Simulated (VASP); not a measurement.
Input of a VASP 6.6.1 run:

INCAR

```
PREC = Accurate
ENCUT = 500
EDIFF = 1E-6
ISMEAR = 0
SIGMA = 0.05
LREAL = F
LASPH = T
NELM = 200
ALGO = Normal
ISIF = 2
LWAVE = F
LCHARG = F
ISPIN = 2
MAGMOM = 0.05 0.05 0 0 0 0
LORBIT = 11
LMAXMIX = 4
GGA = RE
IVDW = 13
NBANDS = 39
GGA_COMPAT = F
```

File KPOINTS:

```
regular mesh
0
Gamma
  8 8 2
```

POSCAR

```
MoSe2
1.0
    3.2848985693      0.0000000000      0.0000000000
   -1.6424492847      2.8448056099      0.0000000000
    0.0000000000      0.0000000000     12.7640339684
Mo Se
2 4
Direct
    0.3333333333      0.6666666667      0.2500000000
    0.6666666667      0.3333333333      0.7500000000
    0.3333333333      0.6666666667      0.6188154286
    0.6666666667      0.3333333333      0.1188154286
    0.3333333333      0.6666666667      0.8811845714
    0.6666666667      0.3333333333      0.3811845714
```

Potentials or basis: VASP PAW PBE potentials, release 64 (Mo_sv, Se).

Run with:

```bash
$ cat potpaw_PBE.64/Mo_sv/POTCAR potpaw_PBE.64/Se/POTCAR > POTCAR
$ mpirun -np 1 vasp_std > vasp.out
```

(1) What does it give for the largest force?

(2) What does it give for the band gap on the k mesh?

(3) Estimate the pressure.

Answers

(1) 0.028 eV/Å.

(2) 0.87 eV (least direct gap 1.64 eV).

(3) -1.2 GPa.

Caveat: the PAW data sets were made with another functional, which shifts forces and pressure a little.

Timing: the revPBE+D4 single point behind this (6 atoms in its input) took 4.6 min of wall time on one MPI rank of virtual AMD Turin. The host was shared with other jobs.
